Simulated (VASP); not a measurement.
# WS2 (P6_3/mmc) in VASP: single point with HSE06

Aim: the single point of WS2 with HSE06.

Program: VASP 6.6.1. These are calculated values, not measurements. Logs are shortened: lines on timing, memory, paths and dates and some standing lists are left out, and cuts for length are marked.

## (1) The cell of the first run

The structure is hexagonal, space group P6_3/mmc (No. 194). Conventional cell: a = 3.188 Å, b = 3.188 Å, c = 14.877 Å, α = 90.00°, β = 90.00°, γ = 120.00°. Within 3.2 Å of W (site symmetry -6m2) lie 6 S at 2.42 Å and 6 W at 3.19 Å. S (site symmetry 3m) has 3 W at 2.42 Å and 7 S at 3.14 to 3.19 Å within 3.2 Å.

## (2) Single point, HSE06

POSCAR reads:

```
WS2
1.0
    3.1877839146      0.0000000029      0.0000000000
   -1.5938919598      2.7607018504      0.0000000000
    0.0000000000      0.0000000000     14.8766801310
W S
2 4
Direct
    0.3333333333      0.6666666667      0.2500000000
    0.6666666667      0.3333333333      0.7500000000
    0.3333333333      0.6666666667      0.6443923921
    0.6666666667      0.3333333333      0.1443923921
    0.3333333333      0.6666666667      0.8556076079
    0.6666666667      0.3333333333      0.3556076079
```

INCAR.step1 reads:

```
SYSTEM = WS2
PREC = Accurate
ENCUT = 520
EDIFF = 1E-5
ISMEAR = 0
SIGMA = 0.01
LREAL = .False.
LASPH = .True.
NELM = 80
ALGO = Normal
ISIF = 2
LWAVE = .True.
GGA = PE
NBANDS = 35
KPAR = 4
```

INCAR.step2 reads:

```
SYSTEM = WS2
PREC = Accurate
ENCUT = 520
EDIFF = 1E-6
ISMEAR = 0
SIGMA = 0.01
LREAL = .False.
LASPH = .True.
NELM = 80
ALGO = Normal
ISIF = 2
LWAVE = .False.
LCHARG = .True.
GGA = PE
LHFCALC = .True.
HFSCREEN = 0.2079
PRECFOCK = Fast
LVHAR = .True.
ISTART = 1
NBANDS = 35
KPAR = 4
```

KPOINTS reads:

```
regular mesh
0
Gamma
  6 6 2
  0 0 0
```

Potentials or basis: VASP PAW PBE potentials, release 64 (W_sv, S).

Started as:

```bash
$ cat potpaw_PBE.64/W_sv/POTCAR potpaw_PBE.64/S/POTCAR > POTCAR
$ cp INCAR.step1 INCAR
$ mpirun -np 4 vasp_std > vasp.out
$ cp INCAR.step2 INCAR
$ mpirun -np 4 vasp_std > vasp.out
```

OUTCAR:

```text
SYSTEM = WS2
   PREC = Accurate
   ENCUT = 520
   EDIFF = 1E-6
   ISMEAR = 0
   LREAL = .False.
   LASPH = .True.
   NELM = 80
   ISIF = 2
   GGA = PE
   LHFCALC = .True.
   HFSCREEN = 0.2079
   PRECFOCK = Fast
   ISTART = 1

 ion  position               nearest neighbor table
   1  0.333  0.667  0.250-   4 2.42   6 2.42   4 2.42   6 2.42   4 2.42   6 2.42
   2  0.667  0.333  0.750-   3 2.42   5 2.42   3 2.42   5 2.42   3 2.42   5 2.42
   3  0.333  0.667  0.644-   2 2.42   2 2.42   2 2.42
   4  0.667  0.333  0.144-   1 2.42   1 2.42   1 2.42
   5  0.333  0.667  0.856-   2 2.42   2 2.42   2 2.42
   6  0.667  0.333  0.356-   1 2.42   1 2.42   1 2.42

  LATTYP: Found a hexagonal cell.
 ALAT       =     3.1877839146
 C/A-ratio  =     4.6667780908

  Lattice vectors:

 A1 = (   3.1877839146,   0.0000000029,   0.0000000000)
 A2 = (  -1.5938919598,   2.7607018504,   0.0000000000)
 A3 = (   0.0000000000,   0.0000000000,  14.8766801310)

Analysis of symmetry for initial positions (statically):
=====================================================================
 Subroutine PRICEL returns:
 Original cell was already a primitive cell.

 Routine SETGRP: Setting up the symmetry group for a
 hexagonal supercell.

 Subroutine GETGRP returns: Found 24 space group operations
 (whereof 12 operations were pure point group operations)
 out of a pool of 24 trial point group operations.

The static configuration has the point symmetry D_3d.
 The point group associated with its full space group is D_6h.

Analysis of symmetry for dynamics (positions and initial velocities):
=====================================================================
 Subroutine PRICEL returns:
 Original cell was already a primitive cell.

 Routine SETGRP: Setting up the symmetry group for a
 hexagonal supercell.

 Subroutine GETGRP returns: Found 24 space group operations
 (whereof 12 operations were pure point group operations)
 out of a pool of 24 trial point group operations.

The dynamic configuration has the point symmetry D_3d.
 The point group associated with its full space group is D_6h.

 Subroutine INISYM returns: Found 24 space group operations
 (whereof 12 operations are pure point group operations),
[... 99 lines left out ...]
   ISIF   =      2    stress and relaxation
   ISYM   =      3    0-nonsym 1-usesym 2-fastsym
   POTIM  = 0.5000    time-step for ionic-motion
   TEBEG  =    0.0;   TEEND  =   0.0 temperature during run
   PSTRESS=    0.0 pullay stress
   NELECT =      52.0000    total number of electrons
   NUPDOWN=      -1.0000    fix difference up-down
   EMIN   =  10.00;   EMAX   =-10.00  energy-range for DOS
   EFERMI =   0.00;   METHOD = LEGACY
   ISMEAR =     0;   SIGMA  =   0.01  broadening in eV -4-tet -1-fermi 0-gaus
   EFERMI_NEDOS =   21; number of points for ismear=-14 and -15
   IALGO  =     38    algorithm
   IMIX   =      1    mixing-type and parameters
     AMIX     =   0.40;   BMIX     =  1.00
     AMIX_MAG =   1.60;   BMIX_MAG =  1.00
  volume/ion in A,a.u.               =      21.82       147.25
  Fermi-wavevector in a.u.,A,eV,Ry     =   1.203385  2.274067 19.703068  1.448135
  Thomas-Fermi vector in A             =   2.339140
   LORBIT       =      0    0 simple, 1 ext, 2 COOP (PROOUT), +10 PAW based schemes
   GGA     = PE    functional components
   LHFCALC =     T    Hartree Fock is set to
   PRECFOCK=fast      Normal, Fast or Accurate (Low or Medium for compatibility)
   ENCUT4O =  -1.0   cutoff for four orbital integrals eV
   NKREDX  =     1    reduce k-point grid by
   NKREDY  =     1    reduce k-point grid by
   NKREDZ  =     1    reduce k-point grid by
   AEXX    =    0.2500 exact exchange contribution
   HFSCREEN=    0.2079 screening length (either q_TF or 0.3 A-1)
   HFSCREENC=   0.2079 screening length for correlation (either q_TF or 0.3 A-1)
   ENCUTFOCK=  -1.0 apply spherical cutoff to Coloumb kernel
   IVDW    =     0    specifies the selected vdW correction
   LEPSILON=     F    determine dielectric tensor
   LRPA    =     F    only Hartree local field effects (RPA)
 non-spin polarized calculation
 Gauss-broadening in eV      SIGMA  =   0.01
  energy-cutoff  :      520.00
  volume of cell :      130.92
 maximum number of plane-waves:      3558
 NGX is ok and might be reduce to    24

 number of electron      52.0000000 magnetization

 Free energy of the ion-electron system (eV)
  ---------------------------------------------------
  ext. energy  EPLUGINS =         0.00000000
  ---------------------------------------------------
  free energy    TOTEN  =       -56.20535531 eV

  energy without entropy =      -56.20535531  energy(sigma->0) =      -56.20535531

 E-fermi :   4.4488     XC(G=0):  -7.8616

 val. band max:        4.2635068623   @ k =   0.0000   0.0000   0.0000
 cond. band min:       6.4122268074   @ k =   0.3333   0.3333   0.0000
 fundamental gap:      2.1487199451
 Fermi energy:         4.4487731637

 k-point     1 :       0.0000    0.0000    0.0000
  band No.  band energies     occupation
      1     -73.9536      2.00000
      2     -73.9535      2.00000
      3     -36.7229      2.00000
      4     -36.7229      2.00000
      5     -36.5349      2.00000
      6     -36.5349      2.00000
[... 521 lines left out ...]
     34      10.5960      0.00000
     35      11.7478      0.00000

------------------------ aborting loop because EDIFF is reached ----------------------------------------

  FORCE on cell =-STRESS in cart. coord.  units (eV):
  Direction    XX          YY          ZZ          XY          YZ          ZX
  --------------------------------------------------------------------------------------
  -------------------------------------------------------------------------------------
  Total       -3.3192973     -3.3192973     -3.5082799     -0.0000000      0.0000000     -0.0000000
  in kB      -40.6202258    -40.6202258    -42.9329184     -0.0000000      0.0000000     -0.0000000
  external PRESSURE =     -41.3911233 kB  Pullay stress =       0.0000000 kB

 VOLUME and BASIS-vectors are now :
 -----------------------------------------------------------------------------
  energy-cutoff  :      520.00
  volume of cell :      130.92
      direct lattice vectors                 reciprocal lattice vectors
     3.187783915  0.000000003  0.000000000     0.313697549  0.181113365  0.000000000
    -1.593891960  2.760701850  0.000000000    -0.000000000  0.362226728  0.000000000
     0.000000000  0.000000000 14.876680131     0.000000000  0.000000000  0.067219298

 POSITION                                       TOTAL-FORCE (eV/Angst)
 -----------------------------------------------------------------------------------
     -0.00000      1.84047      3.71917         0.000000     -0.000000     -0.000000
      1.59389      0.92023     11.15751        -0.000000      0.000000     -0.000000
     -0.00000      1.84047      9.58642        -0.000000     -0.000000      0.544560
      1.59389      0.92023      2.14808         0.000000     -0.000000      0.544560
     -0.00000      1.84047     12.72860        -0.000000      0.000000     -0.544560
      1.59389      0.92023      5.29026         0.000000      0.000000     -0.544560
 -----------------------------------------------------------------------------------
    total drift:                                0.000000      0.000000      0.000000

  FREE ENERGIE OF THE ION-ELECTRON SYSTEM (eV)
  ---------------------------------------------------
  free  energy   TOTEN  =       -56.2053553103 eV

  energy  without entropy=      -56.2053553103  energy(sigma->0) =      -56.20535531
```

OUTCAR.step1:

```text
SYSTEM = WS2
   PREC = Accurate
   ENCUT = 520
   EDIFF = 1E-5
   ISMEAR = 0
   LREAL = .False.
   LASPH = .True.
   NELM = 80
[... 758 lines left out ...]
      1.59389      0.92023      2.14808         0.000000     -0.000000     -0.006440
     -0.00000      1.84047     12.72860        -0.000000      0.000000      0.006440
      1.59389      0.92023      5.29026         0.000000      0.000000      0.006440
 -----------------------------------------------------------------------------------
    total drift:                               -0.000000      0.000000     -0.000000

  FREE ENERGIE OF THE ION-ELECTRON SYSTEM (eV)
  ---------------------------------------------------
  free  energy   TOTEN  =       -47.3588114226 eV

  energy  without entropy=      -47.3588114226  energy(sigma->0) =      -47.35881142
```

OSZICAR.step1:

```text
N       E                     dE             d eps       ncg     rms          rms(c)
DAV:   1     0.500306887363E+03    0.50031E+03   -0.28510E+04  1092   0.143E+03
DAV:   2    -0.180694448047E+02   -0.51838E+03   -0.50187E+03  1174   0.385E+02
DAV:   3    -0.493192371119E+02   -0.31250E+02   -0.30781E+02  1240   0.910E+01
DAV:   4    -0.501584335070E+02   -0.83920E+00   -0.83569E+00  1208   0.159E+01
DAV:   5    -0.501812776255E+02   -0.22844E-01   -0.22834E-01  1192   0.270E+00    0.367E+01
DAV:   6    -0.477351863093E+02    0.24461E+01   -0.89827E+00  1139   0.197E+01    0.158E+01
DAV:   7    -0.474950116383E+02    0.24017E+00   -0.24741E+00  1127   0.835E+00    0.653E+00
DAV:   8    -0.473591744062E+02    0.13584E+00   -0.37313E-01  1172   0.419E+00    0.181E+00
DAV:   9    -0.473607208141E+02   -0.15464E-02   -0.44459E-02  1160   0.109E+00    0.995E-01
DAV:  10    -0.473590700097E+02    0.16508E-02   -0.18446E-02  1165   0.865E-01    0.279E-01
DAV:  11    -0.473587391631E+02    0.33085E-03   -0.26128E-03  1055   0.291E-01    0.143E-01
DAV:  12    -0.473587548201E+02   -0.15657E-04   -0.17835E-04  1157   0.608E-02    0.434E-02
DAV:  13    -0.473588070545E+02   -0.52234E-04   -0.56850E-05   919   0.436E-02    0.415E-02
DAV:  14    -0.473588114226E+02   -0.43680E-05   -0.19741E-05   881   0.260E-02
   1 F= -.47358811E+02 E0= -.47358811E+02  d E =-.445390E-90
```

Wall time 21 min (4 MPI ranks of Intel Xeon Platinum 8488C (Sapphire Rapids), shared host); peak memory 0.41 GiB.

What came out:

- Free energy: -56.2054 eV
- Pressure: -4.1 GPa
- Largest force: 0.545 eV/Å
- Band gap on the k mesh: 2.15 eV (least direct gap 2.28 eV)

Forces on the atoms (eV/Å):
```
W    0.000  0.000  0.000
W    0.000  0.000  0.000
S    0.000  0.000  0.545
S    0.000  0.000  0.545
S    0.000  0.000 -0.545
S    0.000  0.000 -0.545
```

Caveat: the cell stands under tension; the PAW data sets were made with another functional, which shifts forces and pressure a little; spin-orbit coupling is left out, which moves the levels of the heavy elements; this functional lacks dispersion, which binds layers or chains, so the pressure and a relaxed spacing across them are unreliable.
